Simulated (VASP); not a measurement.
# Fe2O5 (cubic X2O5 type) (Pn-3m) in VASP: further runs, part 2 of 2

VASP 6.6.1.

### 3 Single point, PBE

Input file INCAR:

```
SYSTEM = Fe2O5
PREC = Accurate
ENCUT = 520
EDIFF = 1E-6
ISMEAR = -1
SIGMA = 0.06122561905347299
LREAL = .FALSE.
LASPH = .TRUE.
NELM = 100
ALGO = Normal
ISIF = 2
LWAVE = .FALSE.
LCHARG = .FALSE.
GGA = PE
NBANDS = 59
```

Input file KPOINTS:

```
regular mesh
0
G
  11 11 11
  0 0 0
```

Input file POSCAR:

```
Fe2O5
1.0
    4.8111606334      0.0000000000      0.0000000000
    0.0000000000      4.8111606334      0.0000000000
    0.0000000000      0.0000000000      4.8111606334
Fe O
4 10
Direct
    0.0000000000      0.0000000000      0.0000000000
    0.5000000000      0.5000000000      0.0000000000
    0.5000000000      0.0000000000      0.5000000000
    0.0000000000      0.5000000000      0.5000000000
    0.5000000000      0.0000000000      0.0000000000
    0.0000000000      0.5000000000      0.0000000000
    0.0000000000      0.0000000000      0.5000000000
    0.5000000000      0.5000000000      0.5000000000
    0.7500000000      0.7500000000      0.2500000000
    0.7500000000      0.2500000000      0.7500000000
    0.2500000000      0.7500000000      0.7500000000
    0.7500000000      0.2500000000      0.2500000000
    0.2500000000      0.7500000000      0.2500000000
    0.2500000000      0.2500000000      0.7500000000
```

Potentials or basis: VASP PAW PBE potentials, release 64 (Fe, O).

Started as:

```sh
$ cat potpaw_PBE.64/Fe/POTCAR potpaw_PBE.64/O/POTCAR > POTCAR
$ mpirun -np 1 vasp_std > vasp.out
```

OUTCAR:

```text
SYSTEM = Fe2O5
   PREC = Accurate
   ENCUT = 520
   EDIFF = 1E-6
   ISMEAR = -1
   LREAL = .FALSE.
   LASPH = .TRUE.
   NELM = 100
   ISIF = 2
   GGA = PE

 ion  position               nearest neighbor table
   1  0.000  0.000  0.000-   9 2.08  10 2.08  11 2.08  12 2.08  13 2.08  14 2.08   5 2.41   6 2.41
                             7 2.41   7 2.41   6 2.41   5 2.41
   2  0.500  0.500  0.000-   9 2.08  10 2.08  11 2.08  12 2.08  13 2.08  14 2.08   5 2.41   6 2.41
                             8 2.41   8 2.41   5 2.41   6 2.41
   3  0.500  0.000  0.500-   9 2.08  10 2.08  11 2.08  12 2.08  13 2.08  14 2.08   5 2.41   7 2.41
                             8 2.41   5 2.41   8 2.41   7 2.41
   4  0.000  0.500  0.500-   9 2.08  10 2.08  11 2.08  12 2.08  13 2.08  14 2.08   6 2.41   7 2.41
                             8 2.41   6 2.41   7 2.41   8 2.41
   5  0.500  0.000  0.000-   1 2.41   2 2.41   3 2.41   3 2.41   2 2.41   1 2.41
   6  0.000  0.500  0.000-   1 2.41   2 2.41   4 2.41   4 2.41   1 2.41   2 2.41
   7  0.000  0.000  0.500-   1 2.41   3 2.41   4 2.41   1 2.41   4 2.41   3 2.41
   8  0.500  0.500  0.500-   2 2.41   3 2.41   4 2.41   2 2.41   3 2.41   4 2.41
   9  0.750  0.750  0.250-   1 2.08   2 2.08   3 2.08   4 2.08
  10  0.750  0.250  0.750-   1 2.08   2 2.08   3 2.08   4 2.08
  11  0.250  0.750  0.750-   1 2.08   2 2.08   3 2.08   4 2.08
  12  0.750  0.250  0.250-   1 2.08   2 2.08   3 2.08   4 2.08
  13  0.250  0.750  0.250-   1 2.08   2 2.08   3 2.08   4 2.08
  14  0.250  0.250  0.750-   1 2.08   2 2.08   3 2.08   4 2.08

  LATTYP: Found a simple cubic cell.
 ALAT       =     4.8111606334

  Lattice vectors:

 A1 = (   4.8111606334,   0.0000000000,   0.0000000000)
 A2 = (   0.0000000000,   4.8111606334,   0.0000000000)
 A3 = (   0.0000000000,   0.0000000000,   4.8111606334)

Analysis of symmetry for initial positions (statically):
=====================================================================
 Subroutine PRICEL returns:
 Original cell was already a primitive cell.

 Routine SETGRP: Setting up the symmetry group for a
 simple cubic supercell.

 Subroutine GETGRP returns: Found 48 space group operations
 (whereof 12 operations were pure point group operations)
 out of a pool of 48 trial point group operations.

The static configuration has the point symmetry D_3d.
 The point group associated with its full space group is O_h .

Analysis of symmetry for dynamics (positions and initial velocities):
=====================================================================
 Subroutine PRICEL returns:
 Original cell was already a primitive cell.

 Routine SETGRP: Setting up the symmetry group for a
 simple cubic supercell.

 Subroutine GETGRP returns: Found 48 space group operations
 (whereof 12 operations were pure point group operations)
 out of a pool of 48 trial point group operations.

The dynamic configuration has the point symmetry D_3d.
 The point group associated with its full space group is O_h .

 Subroutine INISYM returns: Found 48 space group operations
 (whereof 12 operations are pure point group operations),
 and found     1 'primitive' translations

----------------------------------------------------------------------------------------

                                     Primitive cell

  volume of cell :     111.3652

  direct lattice vectors                    reciprocal lattice vectors
     4.811160633  0.000000000  0.000000000     0.207850055  0.000000000  0.000000000
[... 100 lines left out ...]
 SYSTEM =  Fe2O5
   PREC   = accura    normal or accurate (medium, high low for compatibility)
   ISTART =      0    job   : 0-new  1-cont  2-samecut
   ICHARG =      2    charge: 1-file 2-atom 10-const
   ISPIN  =      1    spin polarized calculation?
   LNONCOLLINEAR =      F non collinear calculations
   LSORBIT =      F    spin-orbit coupling
   LASPH  =      T    aspherical Exc in radial PAW
   ENCUT  =  520.0 eV  38.22 Ry    6.18 a.u.   8.95  8.95  8.95*2*pi/ulx,y,z
   NELM   =    100;   NELMIN=  2; NELMDL= -5     # of ELM steps
   EDIFF  = 0.1E-05   stopping-criterion for ELM
   LREAL  =      F    real-space projection
   EDIFFG = 0.1E-04   stopping-criterion for IOM
   NSW    =      0    number of steps for IOM
   IBRION =     -1    ionic relax: 0-MD 1-quasi-New 2-CG
   NFREE  =      0    steps in history (QN), initial steepest desc. (CG)
   ISIF   =      2    stress and relaxation
   ISYM   =      2    0-nonsym 1-usesym 2-fastsym
   POTIM  = 0.5000    time-step for ionic-motion
   TEBEG  =    0.0;   TEEND  =   0.0 temperature during run
   PSTRESS=    0.0 pullay stress
   NELECT =      92.0000    total number of electrons
   NUPDOWN=      -1.0000    fix difference up-down
   EMIN   =  10.00;   EMAX   =-10.00  energy-range for DOS
   EFERMI =   0.00;   METHOD = LEGACY
   ISMEAR =    -1;   SIGMA  =   0.06  broadening in eV -4-tet -1-fermi 0-gaus
   EFERMI_NEDOS =   21; number of points for ismear=-14 and -15
   IALGO  =     38    algorithm
   IMIX   =      4    mixing-type and parameters
     AMIX     =   0.40;   BMIX     =  1.00
     AMIX_MAG =   1.60;   BMIX_MAG =  1.00
  volume/ion in A,a.u.               =       7.95        53.68
  Fermi-wavevector in a.u.,A,eV,Ry     =   1.536105  2.902818 32.104562  2.359619
  Thomas-Fermi vector in A             =   2.642800
   LORBIT       =      0    0 simple, 1 ext, 2 COOP (PROOUT), +10 PAW based schemes
   GGA     = PE    functional components
   LHFCALC =     F    Hartree Fock is set to
   AEXX    =    0.0000 exact exchange contribution
   IVDW    =     0    specifies the selected vdW correction
   LEPSILON=     F    determine dielectric tensor
   LRPA    =     F    only Hartree local field effects (RPA)
 non-spin polarized calculation
  energy-cutoff  :      520.00
  volume of cell :      111.37
 maximum number of plane-waves:      3028
 NGX is ok and might be reduce to    36
   NGX = 17   NGY = 17   NGZ = 17

 number of electron      92.0000002 magnetization

 Free energy of the ion-electron system (eV)
  ---------------------------------------------------
  ext. energy  EPLUGINS =         0.00000000
  ---------------------------------------------------
  free energy    TOTEN  =       -73.37105875 eV

  energy without entropy =      -73.13508066  energy(sigma->0) =      -73.25306971

 E-fermi :   5.4534     XC(G=0): -12.9223

 val. band max:        5.4516126725   @ k =   0.2727   0.2727   0.0909
 cond. band min:       5.4540500976   @ k =   0.3636   0.1818   0.0909
 fundamental gap:      0.0024374251
 Fermi energy:         5.4534429734

 k-point     1 :       0.0000    0.0000    0.0000
  band No.  band energies     occupation
      1     -16.5746      2.00000
      2     -13.8834      2.00000
      3     -13.8834      2.00000
      4     -13.0003      2.00000
      5     -13.0003      2.00000
      6     -13.0003      2.00000
[... 1453 lines left out ...]
     57       7.0030      0.00000
     58       7.0696      0.00000

 [... further k-points ...]

 [bands above 58 left out]

------------------------ aborting loop because EDIFF is reached ----------------------------------------

  FORCE on cell =-STRESS in cart. coord.  units (eV):
  Direction    XX          YY          ZZ          XY          YZ          ZX
  --------------------------------------------------------------------------------------
  -------------------------------------------------------------------------------------
  Total        6.8182104      6.8182104      6.8182104     -0.0000000      0.0000000     -0.0000000
  in kB       98.0915073     98.0915073     98.0915073     -0.0000000      0.0000000     -0.0000000
  external PRESSURE =      98.0915073 kB  Pullay stress =       0.0000000 kB

 VOLUME and BASIS-vectors are now :
 -----------------------------------------------------------------------------
  energy-cutoff  :      520.00
  volume of cell :      111.37
      direct lattice vectors                 reciprocal lattice vectors
     4.811160633  0.000000000  0.000000000     0.207850055  0.000000000  0.000000000
     0.000000000  4.811160633  0.000000000     0.000000000  0.207850055  0.000000000
     0.000000000  0.000000000  4.811160633     0.000000000  0.000000000  0.207850055

 POSITION                                       TOTAL-FORCE (eV/Angst)
 -----------------------------------------------------------------------------------
      0.00000      0.00000      0.00000        -0.000000      0.000000      0.000000
      2.40558      2.40558      0.00000        -0.000000      0.000000      0.000000
      2.40558      0.00000      2.40558        -0.000000      0.000000      0.000000
      0.00000      2.40558      2.40558        -0.000000      0.000000      0.000000
      2.40558      0.00000      0.00000        -0.000000      0.000000      0.000000
      0.00000      2.40558      0.00000        -0.000000      0.000000      0.000000
      0.00000      0.00000      2.40558        -0.000000      0.000000      0.000000
      2.40558      2.40558      2.40558        -0.000000      0.000000      0.000000
      3.60837      3.60837      1.20279        -0.000000      0.000000      0.000000
      3.60837      1.20279      3.60837        -0.000000     -0.000000     -0.000000
      1.20279      3.60837      3.60837         0.000000      0.000000     -0.000000
      3.60837      1.20279      1.20279         0.000000     -0.000000     -0.000000
      1.20279      3.60837      1.20279         0.000000      0.000000     -0.000000
      1.20279      1.20279      3.60837        -0.000000     -0.000000      0.000000
 -----------------------------------------------------------------------------------
    total drift:                                0.000000      0.000000      0.000000

  FREE ENERGIE OF THE ION-ELECTRON SYSTEM (eV)
  ---------------------------------------------------
  free  energy   TOTEN  =       -73.3710587489 eV

  energy  without entropy=      -73.1350806618  energy(sigma->0) =      -73.25306971
```

Wall time 17 min (1 thread of Oxide Virtual Turin-like, shared host); peak memory 0.34 GiB.

Results:

```
Free energy            : -73.3711 eV
Pressure               : 9.8 GPa
Band gap on the k mesh : zero (band 46 reaches 5.83 eV, above the bottom of band 47 at 5.06 eV)
```

Caveat: the run has no spin polarisation; semilocal functionals often make such compounds metallic where correlation or magnetic order opens a gap, which also shifts bond lengths.
